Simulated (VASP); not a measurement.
# La2O3 (P-3m1) in VASP: notebook, part 2 of 2

VASP 6.6.1. Earlier steps stand in the parts before.

### 3 Single point, r2SCAN (17.42 Å³/atom)

This run uses another cell than the first one, of 17.42 Å³/atom.

File POSCAR:

```
La2O3
1.0
    4.0122713130      0.0000000000      0.0000000000
   -2.0061356565      3.4747288839      0.0000000000
    0.0000000000      0.0000000000      6.2463791941
La O
2 3
Direct
    0.3333333333      0.6666666667      0.2461581718
    0.6666666667      0.3333333333      0.7538418282
    0.0000000000      0.0000000000      0.0000000000
    0.3333333333      0.6666666667      0.6461107821
    0.6666666667      0.3333333333      0.3538892179
```

File INCAR.step1:

```
  PREC = Accurate
  ENCUT = 520
  ISMEAR = 0
  SIGMA = 0.01
  LREAL = False
  LASPH = True
  NELM = 60
  NBANDS = 28
  GGA = PE
  ALGO = Normal
  EDIFF = 1E-4
  LWAVE = True
  LCHARG = False
```

File INCAR.step2:

```
  PREC = Accurate
  ENCUT = 520
  EDIFF = 1E-6
  ISMEAR = 0
  SIGMA = 0.01
  LREAL = False
  LASPH = True
  NELM = 60
  ALGO = Normal
  ISIF = 2
  LWAVE = False
  LCHARG = True
  METAGGA = R2SCAN
  LMIXTAU = True
  LELF = True
  LVHAR = True
  NBANDS = 28
  ISTART = 1
```

File KPOINTS:

```
regular mesh
0
Gamma
  6 6 4
```

Potentials or basis: VASP PAW PBE potentials, release 64 (La, O).

Launch:

```console
$ cat potpaw_PBE.64/La/POTCAR potpaw_PBE.64/O/POTCAR > POTCAR
$ cp INCAR.step1 INCAR
$ mpirun -np 1 vasp_std > vasp.out
$ cp INCAR.step2 INCAR
$ mpirun -np 1 vasp_std > vasp.out
```

OUTCAR:

```text
PREC = Accurate
   ENCUT = 520
   EDIFF = 1E-6
   ISMEAR = 0
   LREAL = False
   LASPH = True
   NELM = 60
   ISIF = 2
   METAGGA = R2SCAN
   ISTART = 1

 ion  position               nearest neighbor table
   1  0.333  0.667  0.246-   5 2.41   5 2.41   5 2.41   4 2.50   3 2.78   3 2.78   3 2.78
   2  0.667  0.333  0.754-   4 2.41   4 2.41   4 2.41   5 2.50   3 2.78   3 2.78   3 2.78
   3  0.000  0.000  0.000-   1 2.78   2 2.78   1 2.78   2 2.78   2 2.78   1 2.78
   4  0.333  0.667  0.646-   2 2.41   2 2.41   2 2.41   1 2.50
   5  0.667  0.333  0.354-   1 2.41   1 2.41   1 2.41   2 2.50
[... 947 lines left out ...]
  -------------------------------------------------------------------------------------
  Total       -4.4136939     -4.4136939     -3.4003849      0.0000000     -0.0000000     -0.0000000
  in kB      -81.2032164    -81.2032164    -62.5603390      0.0000000     -0.0000000     -0.0000000
  external PRESSURE =     -74.9889240 kB  Pullay stress =       0.0000000 kB

 VOLUME and BASIS-vectors are now :
 -----------------------------------------------------------------------------
  energy-cutoff  :      520.00
  volume of cell :       87.08
      direct lattice vectors                 reciprocal lattice vectors
     4.012271313  0.000000000  0.000000000     0.249235389  0.143896119  0.000000000
    -2.006135657  3.474728884  0.000000000     0.000000000  0.287792237  0.000000000
     0.000000000  0.000000000  6.246379194     0.000000000  0.000000000  0.160092746

 POSITION                                       TOTAL-FORCE (eV/Angst)
 -----------------------------------------------------------------------------------
     -0.00000      2.31649      1.53760        -0.000000      0.000000      0.435133
      2.00614      1.15824      4.70878         0.000000      0.000000     -0.435133
      0.00000      0.00000      0.00000         0.000000      0.000000      0.000000
     -0.00000      2.31649      4.03585         0.000000      0.000000      0.072316
      2.00614      1.15824      2.21053        -0.000000      0.000000     -0.072316
 -----------------------------------------------------------------------------------
    total drift:                                0.000000      0.000000     -0.000000

  FREE ENERGIE OF THE ION-ELECTRON SYSTEM (eV)
  ---------------------------------------------------
  free  energy   TOTEN  =       -95.9347739063 eV

  energy  without entropy=      -95.9347739063  energy(sigma->0) =      -95.93477391
```

It took 4.6 min on 1 thread of Intel Xeon Platinum 8488C (Sapphire Rapids), shared host; peak memory 0.23 GiB.

What came out:

* Free energy: -95.9348 eV
* Pressure: -7.5 GPa
* Largest force: 0.435 eV/Å
* Band gap on the k mesh: 4.20 eV (least direct gap 4.37 eV)

Forces in eV/Å, atoms in the order of the input:
```
La   0.000  0.000  0.435
La   0.000  0.000 -0.435
O    0.000  0.000  0.000
O    0.000  0.000  0.072
O    0.000  0.000 -0.072
```

Levels at points of the mesh, in eV from the valence-band top:
| k point | band 18 | band 19 | band 20 | band 21 | band 22 | band 23 |
| --- | --- | --- | --- | --- | --- | --- |
| (0.00, 0.00, 0.00) | -0.31 | -0.31 | -0.04 | 4.62 | 4.95 | 4.95 |
| (0.50, 0.00, 0.00) | -0.61 | -0.44 | -0.24 | 4.20 | 5.06 | 5.49 |
| (0.00, 0.00, 0.50) | -0.66 | -0.24 | -0.24 | 5.03 | 5.07 | 5.07 |
| (0.50, 0.00, 0.50) | -0.60 | -0.37 | 0.00 | 4.74 | 4.94 | 5.44 |

Caveat: the cell stands under tension; the PAW data sets were made with another functional, which shifts forces and pressure a little; spin-orbit coupling is left out, which moves the levels of the heavy elements.

### 4 Single point, PBE

This run uses another cell than the first one, of 16.43 Å³/atom.

File INCAR:

```
SYSTEM = La2O3
ALGO = Normal ; EDIFF = 1E-7
ENCUT = 520 ; GGA = PE
ISIF = 2 ; ISMEAR = 0
LASPH = .TRUE. ; LCHARG = .FALSE.
LREAL = .FALSE. ; LWAVE = .FALSE.
NBANDS = 28 ; NELM = 80
PREC = Accurate ; SIGMA = 0.01
```

File KPOINTS:

```
k-points
0
G
  12 12 4
  0 0 0
```

POSCAR, as its differences from that of step 3:

```diff
@@ -2,5 +2,5 @@
 1.0
-    4.0122713130      0.0000000000      0.0000000000
-   -2.0061356565      3.4747288839      0.0000000000
-    0.0000000000      0.0000000000      6.2463791941
+    3.9350930321      0.0000000000      0.0000000000
+   -1.9675465161      3.4078905321      0.0000000000
+    0.0000000000      0.0000000000      6.1262265997
 La O
```

Launch:

```console
$ cat potpaw_PBE.64/La/POTCAR potpaw_PBE.64/O/POTCAR > POTCAR
$ mpirun -np 1 vasp_std > vasp.out
```

Wall time 3.3 min (1 thread of Intel Xeon Platinum 8488C (Sapphire Rapids), shared host); peak memory 0.3 GiB.

The run converged. Its results:

* Free energy: -41.8210 eV
* Pressure: 1.0 GPa
* Largest force: 0.037 eV/Å
* Band gap on the k mesh: 3.86 eV (least direct gap 3.98 eV)

Forces in eV/Å, atoms in the order of the input:
```
La   0.000  0.000  0.037
La   0.000  0.000 -0.037
O    0.000  0.000  0.000
O    0.000  0.000  0.004
O    0.000  0.000 -0.004
```

Stress tensor (GPa, compression positive):
```
0.90 0.00 0.00
0.00 0.90 0.00
0.00 0.00 1.23
```

Levels at points of the mesh, in eV from the valence-band top:
```tsv
k point	band 16	band 17	band 18	band 19	band 20	band 21	band 22	band 23	band 24	band 25
(0.00, 0.00, 0.00)	-2.07	-1.64	-0.37	-0.37	-0.11	4.31	4.59	4.59	5.14	5.35
(0.50, 0.00, 0.00)	-0.74	-0.72	-0.65	-0.41	-0.29	3.86	4.70	5.15	5.18	5.25
(0.00, 0.00, 0.50)	-1.88	-0.99	-0.77	-0.28	-0.28	4.69	4.72	4.72	4.95	5.37
(0.50, 0.00, 0.50)	-0.98	-0.95	-0.69	-0.36	0.00	4.40	4.62	5.04	5.18	5.25
```

Caveat: spin-orbit coupling is left out, which moves the levels of the heavy elements.

### 5 The runs side by side

| level | cell | k mesh | gap on the mesh (eV) | pressure (GPa) | largest force (eV/Å) |
| --- | --- | --- | --- | --- | --- |
| r2SCAN | a = 3.974, b = 3.974, c = 6.187 Å, angles 90.0, 90.0, 120.0°, 5 atoms | 6 × 6 × 4 | 4.22 | -4.2 | 0.24 |
| r2SCAN | a = 4.012, b = 4.012, c = 6.246 Å, angles 90.0, 90.0, 120.0°, 5 atoms | 6 × 6 × 4 | 4.20 | -7.5 | 0.44 |
| PBE | a = 3.935, b = 3.935, c = 6.126 Å, angles 90.0, 90.0, 120.0°, 5 atoms | 12 × 12 × 4 | 3.86 | 1.0 | 0.04 |

Alike in all rows: task single point; potentials or basis VASP PAW PBE potentials, release 64 (La, O); no spin polarisation; cutoff (eV) 520; smearing gaussian 0.01 eV.

Caveats: spin-orbit coupling is left out, which moves the levels of the heavy elements; the cell stands under tension (at least some runs); the PAW data sets were made with another functional, which shifts forces and pressure a little (at least some runs).

Absolute energies hang on the potentials; compare differences alone.
